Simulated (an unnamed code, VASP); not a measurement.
AlGaAs2: VASP beside the unnamed code

File POSCAR:

```
AlGaAs2
1.0
    3.9335394090      0.0000000000      0.0000000000
    0.0000000000      3.9335394090      0.0000000000
    0.0000000000      0.0000000000      5.5467137507
Al As Ga
1 2 1
Direct
    0.0000000000      0.0000000000      0.0000000000
    0.0000000000      0.5000000000      0.2492713590
    0.5000000000      0.0000000000      0.7507286410
    0.5000000000      0.5000000000      0.5000000000
```

File INCAR.step1:

```
SYSTEM = AlGaAs2
PREC     = Accurate       ! precision mode
ENCUT    = 520            ! plane-wave cutoff, eV
ISMEAR   = 0              ! smearing method
SIGMA    = 0.01           ! smearing width, eV
LREAL    = .FALSE.        ! projectors in reciprocal space
LASPH    = .TRUE.         ! aspherical terms in the spheres
NELM     = 100            ! most SCF steps
NBANDS   = 21             ! bands
GGA      = PE             ! functional
ALGO     = Normal         ! electronic algorithm
EDIFF    = 1E-4           ! SCF threshold, eV
LWAVE    = .TRUE.         ! write WAVECAR
LCHARG   = .FALSE.        ! write CHGCAR
```

Contents of INCAR.step2:

```
SYSTEM = AlGaAs2
PREC     = Accurate       ! precision mode
ENCUT    = 520            ! plane-wave cutoff, eV
EDIFF    = 1E-6           ! SCF threshold, eV
ISMEAR   = 0              ! smearing method
SIGMA    = 0.01           ! smearing width, eV
LREAL    = .FALSE.        ! projectors in reciprocal space
LASPH    = .TRUE.         ! aspherical terms in the spheres
NELM     = 100            ! most SCF steps
ALGO     = Normal         ! electronic algorithm
ISIF     = 2              ! what is computed and relaxed
LWAVE    = .FALSE.        ! write WAVECAR
LCHARG   = .TRUE.         ! write CHGCAR
METAGGA  = R2SCAN         ! meta-GGA
LMIXTAU  = .TRUE.       
LELF     = .TRUE.         ! ELF
LVHAR    = .TRUE.       
NBANDS   = 21             ! bands
ISTART   = 1
```

Contents of KPOINTS:

```
Automatic mesh
0
G
  6 6 4
  0 0 0
```

Input for the unnamed code:

```yaml
crystal:
  lattice:
    - [3.933539409, 0.0, 0.0]
    - [0.0, 3.933539409, 0.0]
    - [0.0, 0.0, 5.5467137507]
  atoms:
    - { symbol: Al, position: [0.0, 0.0, 0.0] }
    - { symbol: As, position: [0.0, 0.5, 0.249271359] }
    - { symbol: Ga, position: [0.5, 0.5, 0.5] }
    - { symbol: As, position: [0.5, 0.0, 0.750728641] }
kpoints:
  mp_grid: { grid: [6, 6, 4] }
hamiltonian:
  xc: r2scan
scf:
  occupations: { method: fixed }
  n_extra_bands: 5
output:
  forces: true
  stress: true
  eigenvalues: true
```

Alike in both runs: task single point; functional r2SCAN; k mesh 6 × 6 × 4; no spin polarisation.

```csv
,VASP,unnamed code
version,VASP 6.6.1,unnamed code
potentials or method,"VASP PAW PBE potentials, release 64 (Al, As, Ga_d)","plane waves, PAW"
plane-wave cutoff (eV),520,500
occupations,"gaussian, width 0.01 eV",fixed
valence electrons in the cell,26,46
```

|  | VASP | unnamed code | unnamed code less VASP |
| --- | --- | --- | --- |
| gap on the k mesh at the Fermi level (eV) | 1.66 | 1.67 | +0.014 |
| pressure (GPa) | 5.3 | 5.3 | -0.05 |
| rms of the force components (eV/Å) | 0.001 | 0.007 | +0.0064 |

VASP's potentials were made for PBE, not for r2SCAN. VASP's potentials hold 26 valence electrons a cell and the unnamed code's 46, so a difference there can come from the potentials and not from the codes.

Time and hardware:

- unnamed code: 16 s of wall time on 2 threads of an Arm Neoverse N1, started by `dft run input.yaml --threads 2 --pin off --max-ram 2764MiB --backend cpu --events-out ev --progress --plain --runs-dir out`.

Each time is that of a single run on a shared host, so it is rough. A time includes anything else that the run computed. The unnamed code was a development build. These times show the scale of the cost.
